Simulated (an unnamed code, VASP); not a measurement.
# AgCl: VASP beside the unnamed code

```
Ag Cl
1.0
     0.00000    2.77318    2.77318
     2.77318    0.00000    2.77318
     2.77318    2.77318    0.00000
Ag Cl
1 1
Direct
  0.00000 0.00000 0.00000
  0.50000 0.50000 0.50000
```

Alike in both runs: task single point; functional PBEsol; k mesh 6 × 6 × 6; no spin polarisation.

|  | VASP | unnamed code |
| --- | --- | --- |
| version | VASP 6.6.1 | unnamed code |
| potentials or method | VASP PAW PBE potentials, release 64 (Ag, Cl) | plane waves, PAW |
| plane-wave cutoff (eV) | 500 | 420 |
| occupations | gaussian, width 0.01 eV | fixed |
| valence electrons in the cell | 18 | 26 |

|  | VASP | unnamed code | unnamed code less VASP |
| --- | --- | --- | --- |
| gap on the k mesh at the Fermi level (eV) | 0.73 | 0.73 | +0.002 |

VASP's potentials were made for PBE, not for PBEsol. VASP's potentials hold 18 valence electrons a cell and the unnamed code's 26, so a difference there can come from the potentials and not from the codes.

Run times:

- unnamed code: 4.5 s of wall time on 4 threads of an Arm Neoverse V2, started by `dft run input.yaml --threads 4 --pin off --max-ram 3686MiB --backend cpu --events-out ev --progress --plain --runs-dir out`.

Each run was timed once on a shared host, so it is rough. A run may also have computed things that aren't shown. The unnamed code was a development build. These times show the scale of the cost.
